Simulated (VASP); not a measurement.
# InSe in VASP: single point with PBEsol

Aim: the single point of InSe with PBEsol.

Program: VASP 6.6.1. These are calculated values, not measurements. Logs are shortened: lines on timing, memory, paths and dates and some standing lists are left out, and cuts for length are marked.

## (1) The cell of the first run

The cell holds a slab with vacuum, 4 atoms: a = 4.063 Å, b = 4.063 Å, c = 27.360 Å, α = 90.00°, β = 90.00°, γ = 120.00°.

## (2) Single point, PBEsol

The input, INCAR:

```
ALGO = Normal ; DIPOL = 0.5 0.5 0.625
EDIFF = 1E-6 ; ENCUT = 400
GGA = PS ; GGA_COMPAT = F
IDIPOL = 3 ; ISIF = 2
ISMEAR = 0 ; LASPH = T
LCHARG = T ; LDIPOL = T
LELF = T ; LREAL = F
LVACPOTAV = T ; LVHAR = T
LWAVE = F ; NBANDS = 27
NELM = 120 ; NELMDL = -8
PREC = Accurate ; SIGMA = 0.04
```

The input, KPOINTS:

```
k-points
0
Gamma
  12 12 1
```

The input, POSCAR:

```
InSe
1.0
    4.0625412605      0.0000000000      0.0000000000
   -2.0312706302      3.5182639355      0.0000000000
    0.0000000000      0.0000000000     27.3600000000
Se In
2 2
Direct
    0.0000000000      0.0000000000      0.5285027837
    0.0000000000      0.0000000000      0.7211596900
    0.6666666667      0.3333333333      0.5741050491
    0.6666666667      0.3333333333      0.6756325620
```

Potentials or basis: VASP PAW PBE potentials, release 64 (Se, In_d).

The run is started by

```bash
cat potpaw_PBE.64/Se/POTCAR potpaw_PBE.64/In_d/POTCAR > POTCAR
mpirun -np 1 vasp_std > vasp.out
```

OUTCAR:

```text
EDIFF = 1E-6
   ENCUT = 400
   GGA = PS
   ISIF = 2
   ISMEAR = 0
   LASPH = T
   LREAL = F
   NELM = 120
   NELMDL = -8
   PREC = Accurate

 ion  position               nearest neighbor table
   1  0.000  0.000  0.529-   3 2.66   3 2.66   3 2.66
   2  0.000  0.000  0.721-   4 2.66   4 2.66   4 2.66
   3  0.667  0.333  0.574-   1 2.66   1 2.66   1 2.66   4 2.78
   4  0.667  0.333  0.676-   2 2.66   2 2.66   2 2.66   3 2.78

  LATTYP: Found a hexagonal cell.
 ALAT       =     4.0625412605
 C/A-ratio  =     6.7347008302

  Lattice vectors:

 A1 = (   4.0625412605,   0.0000000000,   0.0000000000)
 A2 = (  -2.0312706302,   3.5182639355,   0.0000000000)
 A3 = (   0.0000000000,   0.0000000000,  27.3600000000)

Analysis of symmetry for initial positions (statically):
=====================================================================
 Subroutine PRICEL returns:
 Original cell was already a primitive cell.

 Routine SETGRP: Setting up the symmetry group for a
 hexagonal supercell.

 Subroutine GETGRP returns: Found  6 space group operations
 (whereof  6 operations were pure point group operations)
 out of a pool of 24 trial point group operations.

The static configuration has the point symmetry C_3v.

Analysis of symmetry for dynamics (positions and initial velocities):
=====================================================================
 Subroutine PRICEL returns:
 Original cell was already a primitive cell.

 Routine SETGRP: Setting up the symmetry group for a
 hexagonal supercell.

 Subroutine GETGRP returns: Found  6 space group operations
 (whereof  6 operations were pure point group operations)
 out of a pool of 24 trial point group operations.

The dynamic configuration has the point symmetry C_3v.

 Subroutine INISYM returns: Found  6 space group operations
 (whereof  6 operations are pure point group operations),
 and found     1 'primitive' translations

----------------------------------------------------------------------------------------

                                     Primitive cell

  volume of cell :     391.0590

  direct lattice vectors                    reciprocal lattice vectors
     4.062541260  0.000000000  0.000000000     0.246151346  0.142115546  0.000000000
    -2.031270630  3.518263935  0.000000000     0.000000000  0.284231092  0.000000000
     0.000000000  0.000000000 27.360000000     0.000000000  0.000000000  0.036549708

  length of vectors
     4.062541260  4.062541260 27.360000000     0.284231092  0.284231092  0.036549708

  position of ions in fractional coordinates (direct lattice)
     0.000000000  0.000000000  0.528502784
     0.000000000  0.000000000  0.721159690
     0.666666667  0.333333333  0.574105049
     0.666666667  0.333333333  0.675632562

  ion indices of the primitive-cell ions
   primitive index   ion index
                 1           1
                 2           2
                 3           3
                 4           4

----------------------------------------------------------------------------------------

 KPOINTS: k-points

Automatic generation of k-mesh.
 Grid dimensions read from file:
 generate k-points for:   12   12    1

 Generating k-lattice:

  Cartesian coordinates                     Fractional coordinates (reciprocal lattice)
     0.020512612  0.011842962  0.000000000     0.083333333 -0.000000000  0.000000000
     0.000000000  0.023685924  0.000000000     0.000000000  0.083333333  0.000000000
     0.000000000  0.000000000  0.036549708     0.000000000  0.000000000  1.000000000

  Length of vectors
     0.023685924  0.023685924  0.036549708

  Shift w.r.t. Gamma in fractional coordinates (k-lattice)
     0.000000000  0.000000000  0.000000000

 Subroutine IBZKPT returns following result:
 ===========================================

 Found     19 irreducible k-points:

 Following reciprocal coordinates:
            Coordinates               Weight
  0.000000  0.000000  0.000000      1.000000
  0.083333  0.000000  0.000000      6.000000
  0.166667  0.000000  0.000000      6.000000
  0.250000  0.000000  0.000000      6.000000
  0.333333  0.000000  0.000000      6.000000
  0.416667  0.000000  0.000000      6.000000
[... 11 lines left out ...]
  0.333333  0.250000  0.000000     12.000000
  0.333333  0.333333  0.000000      2.000000
   k-points           NKPTS =     19   k-points in BZ     NKDIM =     19   number of bands    NBANDS=     27
   number of dos      NEDOS =    301   number of ions     NIONS =      4
   total plane-waves  NPLWV = 141120
   dimension x,y,z NGX =    28 NGY =   28 NGZ =  180
   dimension x,y,z NGXF=    56 NGYF=   56 NGZF=  360
   ions per type =               2   2
   NGX,Y,Z   is equivalent  to a cutoff of  11.46, 11.46, 10.94 a.u.
   NGXF,Y,Z  is equivalent  to a cutoff of  22.92, 22.92, 21.87 a.u.
 SYSTEM =  unknown system
   PREC   = accura    normal or accurate (medium, high low for compatibility)
   ISTART =      0    job   : 0-new  1-cont  2-samecut
   ICHARG =      2    charge: 1-file 2-atom 10-const
   ISPIN  =      1    spin polarized calculation?
   LNONCOLLINEAR =      F non collinear calculations
   LSORBIT =      F    spin-orbit coupling
   LASPH  =      T    aspherical Exc in radial PAW
   ENCUT  =  400.0 eV  29.40 Ry    5.42 a.u.   6.62  6.62 44.62*2*pi/ulx,y,z
   NELM   =    120;   NELMIN=  2; NELMDL= -8     # of ELM steps
   EDIFF  = 0.1E-05   stopping-criterion for ELM
   LREAL  =      F    real-space projection
   EDIFFG = 0.1E-04   stopping-criterion for IOM
   NSW    =      0    number of steps for IOM
   IBRION =     -1    ionic relax: 0-MD 1-quasi-New 2-CG
   NFREE  =      0    steps in history (QN), initial steepest desc. (CG)
   ISIF   =      2    stress and relaxation
   ISYM   =      2    0-nonsym 1-usesym 2-fastsym
   POTIM  = 0.5000    time-step for ionic-motion
   TEBEG  =    0.0;   TEEND  =   0.0 temperature during run
   PSTRESS=    0.0 pullay stress
   NELECT =      38.0000    total number of electrons
   NUPDOWN=      -1.0000    fix difference up-down
   EMIN   =  10.00;   EMAX   =-10.00  energy-range for DOS
   EFERMI =   0.00;   METHOD = LEGACY
   ISMEAR =     0;   SIGMA  =   0.04  broadening in eV -4-tet -1-fermi 0-gaus
   EFERMI_NEDOS =   21; number of points for ismear=-14 and -15
   IALGO  =     38    algorithm
   IMIX   =      4    mixing-type and parameters
     AMIX     =   0.40;   BMIX     =  1.00
     AMIX_MAG =   1.60;   BMIX_MAG =  1.00
  volume/ion in A,a.u.               =      97.76       659.75
  Fermi-wavevector in a.u.,A,eV,Ry     =   0.752642  1.422288  7.707297  0.566470
  Thomas-Fermi vector in A             =   1.849900
   LORBIT       =      0    0 simple, 1 ext, 2 COOP (PROOUT), +10 PAW based schemes
   GGA     = PS    functional components
   LHFCALC =     F    Hartree Fock is set to
   AEXX    =    0.0000 exact exchange contribution
   IVDW    =     0    specifies the selected vdW correction
   LEPSILON=     F    determine dielectric tensor
   LRPA    =     F    only Hartree local field effects (RPA)
 non-spin polarized calculation
 Gauss-broadening in eV      SIGMA  =   0.04
  energy-cutoff  :      400.00
  volume of cell :      391.06
 maximum number of plane-waves:      7165
 NGX is ok and might be reduce to    28
   NGX = 13   NGY = 13   NGZ = 89

 dipolmoment           0.000000      0.000000      0.000000 electrons x Angstroem

 number of electron      37.9999988 magnetization

 dipolmoment           0.000000      0.000000     -0.000342 electrons x Angstroem

 Free energy of the ion-electron system (eV)
  ---------------------------------------------------
  ext. energy  EPLUGINS =         0.00000000
  ---------------------------------------------------
  free energy    TOTEN  =       -15.54231375 eV

  energy without entropy =      -15.54231375  energy(sigma->0) =      -15.54231375

 E-fermi :  -2.9466     XC(G=0):  -3.0888

 val. band max:       -3.1472092403   @ k =   0.0833   0.0833   0.0000
 cond. band min:      -1.8071663553   @ k =   0.0000   0.0000   0.0000
 fundamental gap:      1.3400428850
 Fermi energy:        -2.9465603917

 k-point     1 :       0.0000    0.0000    0.0000
  band No.  band energies     occupation
      1     -17.2281      2.00000
      2     -17.0267      2.00000
      3     -17.0267      2.00000
      4     -16.9364      2.00000
      5     -16.9364      2.00000
      6     -16.9298      2.00000
[... 19 lines left out ...]
     26       2.9053      0.00000
     27       2.9053      0.00000

 k-point     2 :       0.0833    0.0000    0.0000
  band No.  band energies     occupation
      1     -17.2278      2.00000
      2     -17.0510      2.00000
      3     -17.0258      2.00000
      4     -16.9675      2.00000
      5     -16.9322      2.00000
      6     -16.9318      2.00000
[... 19 lines left out ...]
     26       2.7150      0.00000
     27       3.0234      0.00000

 k-point     3 :       0.1667    0.0000    0.0000
  band No.  band energies     occupation
      1     -17.2306      2.00000
      2     -17.1050      2.00000
      3     -17.0379      2.00000
      4     -17.0242      2.00000
      5     -16.9375      2.00000
      6     -16.9194      2.00000
[... 19 lines left out ...]
     26       2.8129      0.00000
     27       3.2467      0.00000

 k-point     4 :       0.2500    0.0000    0.0000
  band No.  band energies     occupation
      1     -17.2500      2.00000
      2     -17.1492      2.00000
      3     -17.1131      2.00000
      4     -17.0235      2.00000
      5     -16.9444      2.00000
      6     -16.9024      2.00000
[... 19 lines left out ...]
     26       3.0524      0.00000
     27       3.6162      0.00000
[... 366 lines left out ...]
      4     -17.0386      2.00000
      5     -16.9401      2.00000
      6     -16.8869      2.00000
[... 19 lines left out ...]
     26       4.0984      0.00000
     27       4.3529      0.00000

 k-point    18 :       0.3333    0.2500    0.0000
  band No.  band energies     occupation
      1     -17.3312      2.00000
      2     -17.2335      2.00000
      3     -17.1647      2.00000
      4     -17.0428      2.00000
      5     -16.9369      2.00000
      6     -16.8871      2.00000
[... 19 lines left out ...]
     26       4.3993      0.00000
     27       4.6026      0.00000

 k-point    19 :       0.3333    0.3333    0.0000
  band No.  band energies     occupation
      1     -17.3338      2.00000
      2     -17.2379      2.00000
      3     -17.1645      2.00000
      4     -17.0459      2.00000
      5     -16.9321      2.00000
      6     -16.8914      2.00000
[... 19 lines left out ...]
     26       4.2656      0.00000
     27       4.7647      0.00000

------------------------ aborting loop because EDIFF is reached ----------------------------------------

  FORCE on cell =-STRESS in cart. coord.  units (eV):
  Direction    XX          YY          ZZ          XY          YZ          ZX
  --------------------------------------------------------------------------------------
  -------------------------------------------------------------------------------------
  Total       -0.9585477     -0.9585477     -0.0172297     -0.0000000      0.0000000     -0.0000000
  in kB       -3.9271907     -3.9271907     -0.0705907     -0.0000000      0.0000000     -0.0000000
  external PRESSURE =      -2.6416574 kB  Pullay stress =       0.0000000 kB

 VOLUME and BASIS-vectors are now :
 -----------------------------------------------------------------------------
  energy-cutoff  :      400.00
  volume of cell :      391.06
      direct lattice vectors                 reciprocal lattice vectors
     4.062541260  0.000000000  0.000000000     0.246151346  0.142115546  0.000000000
    -2.031270630  3.518263935  0.000000000     0.000000000  0.284231092  0.000000000
     0.000000000  0.000000000 27.360000000     0.000000000  0.000000000  0.036549708

 POSITION                                       TOTAL-FORCE (eV/Angst)
 -----------------------------------------------------------------------------------
      0.00000      0.00000     14.45984        -0.000000     -0.000000     -0.008066
      0.00000      0.00000     19.73093         0.000000     -0.000000      0.021141
      2.03127      1.17275     15.70751        -0.000000     -0.000000      0.011354
      2.03127      1.17275     18.48531        -0.000000      0.000000     -0.024429
 -----------------------------------------------------------------------------------
    total drift:                                0.000000     -0.000000      0.000214

  FREE ENERGIE OF THE ION-ELECTRON SYSTEM (eV)
  ---------------------------------------------------
  free  energy   TOTEN  =       -15.5423137518 eV

  energy  without entropy=      -15.5423137518  energy(sigma->0) =      -15.54231375

 vacuum level on the upper side and lower side of the slab         2.760         2.764
```

Run time: 3 min. Hardware: 1 thread of Intel Xeon (Emerald Rapids), shared host; peak memory 0.43 GiB.

Results:

- Free energy: -15.5423 eV
- Largest force: 0.024 eV/Å
- Band gap on the k mesh: 1.34 eV (least direct gap 1.42 eV)

Forces on the atoms (eV/Å):
```
Se   0.000  0.000 -0.008
Se   0.000  0.000  0.021
In   0.000  0.000  0.011
In   0.000  0.000 -0.024
```

Caveat: the PAW data sets were made with another functional, which shifts forces and pressure a little; spin-orbit coupling is left out, which moves the levels of the heavy elements.
